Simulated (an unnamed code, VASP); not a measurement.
**BaH: VASP beside the unnamed code**

Contents of INCAR:

```
SYSTEM = BaH
ALGO     = Normal         ! electronic algorithm
EDIFF    = 1E-6           ! SCF threshold, eV
EDIFFG   = -0.04          ! ionic threshold
ENCUT    = 600            ! plane-wave cutoff, eV
GGA      = PE             ! functional
IBRION   = 2              ! ionic algorithm
ISIF     = 3              ! what is computed and relaxed
ISMEAR   = 0              ! smearing method
LASPH    = .TRUE.         ! aspherical terms in the spheres
LCHARG   = .FALSE.        ! write CHGCAR
LREAL    = .FALSE.        ! projectors in reciprocal space
LWAVE    = .FALSE.        ! write WAVECAR
NELM     = 60             ! most SCF steps
NSW      = 90             ! ionic steps
PREC     = Accurate       ! precision mode
SIGMA    = 0.1            ! smearing width, eV
```

The input KPOINTS:

```
k-points
0
G
  2 4 4
  0 0 0
```

POSCAR

```
BaH
1.0
   10.8111269557      0.0000000000      0.0000000000
    0.0000000000      3.7797522403      0.0000000000
    0.0000000000      0.0000000000      4.4528588036
Ba H
4 4
Direct
    0.1210000000      0.2500000000      0.1060000000
    0.8790000000      0.7500000000      0.8940000000
    0.3790000000      0.7500000000      0.6060000000
    0.6210000000      0.2500000000      0.3940000000
    0.8520000000      0.2500000000      0.5030000000
    0.1480000000      0.7500000000      0.4970000000
    0.6480000000      0.7500000000      0.0030000000
    0.3520000000      0.2500000000      0.9970000000
```

Input for the unnamed code:

```yaml
crystal:
  lattice:
    - [10.8111269557, 0.0, 0.0]
    - [0.0, 3.7797522403, 0.0]
    - [0.0, 0.0, 4.4528588036]
  atoms:
    - { symbol: Ba, position: [0.121, 0.25, 0.106] }
    - { symbol: Ba, position: [0.879, 0.75, 0.894] }
    - { symbol: Ba, position: [0.379, 0.75, 0.606] }
    - { symbol: Ba, position: [0.621, 0.25, 0.394] }
    - { symbol: H, position: [0.852, 0.25, 0.503] }
    - { symbol: H, position: [0.148, 0.75, 0.497] }
    - { symbol: H, position: [0.648, 0.75, 0.003] }
    - { symbol: H, position: [0.352, 0.25, 0.997] }
basis:
  ecutwfc: 420
kpoints:
  mp_grid: { grid: [2, 4, 4] }
hamiltonian:
  xc: pbe
scf:
  occupations: { method: gaussian, width: 0.1 }
  lower_state_search: "off"
output:
  forces: true
  stress: true
  eigenvalues: true
relax:
  adjacent_minimum: "off"
  f_tol: 0.04
  max_steps: 70
  cell: { stress_tol: 0.4 }
```

Alike in both runs: task relaxation of cell and atoms; functional PBE; k mesh 2 × 4 × 4; occupations gaussian, width 0.1 eV; no spin polarisation.

```csv
,VASP,unnamed code
version,VASP 6.6.1,unnamed code
potentials or method,"VASP PAW PBE potentials, release 64 (Ba_sv, H), cutoff 600 eV","scalar-relativistic, plane waves, PAW"
valence electrons in the cell,44,44
```

|  | VASP | unnamed code | unnamed code less VASP |
| --- | --- | --- | --- |
| gap on the k mesh at the Fermi level, each at its own relaxed structure (eV) | none | none | - |
| relaxed volume (Å³/atom) | 28.11 | 24.54 | -3.567 |
| relaxed cell length with the largest relative difference (Å) | 14.753 | 11.828 | -2.9248 |

A gap of «none» marks a metal or a gap that the smearing closes. One of these differences is far larger than is usual between the two programs; its cause wasn't traced.

The k mesh is coarse, so the values compare programs but aren't converged. Neither program's run includes spin-orbit coupling. Noted on VASP's run: the volume moved by over 15 %.

Cost of the runs:

- unnamed code: 86 s of wall time on 1 thread of an Arm Neoverse V1, started by `dft run input.yaml --threads 1 --pin off --max-ram 2560MiB --backend cpu --events-out ev --progress --plain --runs-dir out`.

Each time is that of a single run on a host shared with other jobs, which can slow it. The unnamed code's time covers its whole relaxation, of 9 steps. The unnamed code was a development build.
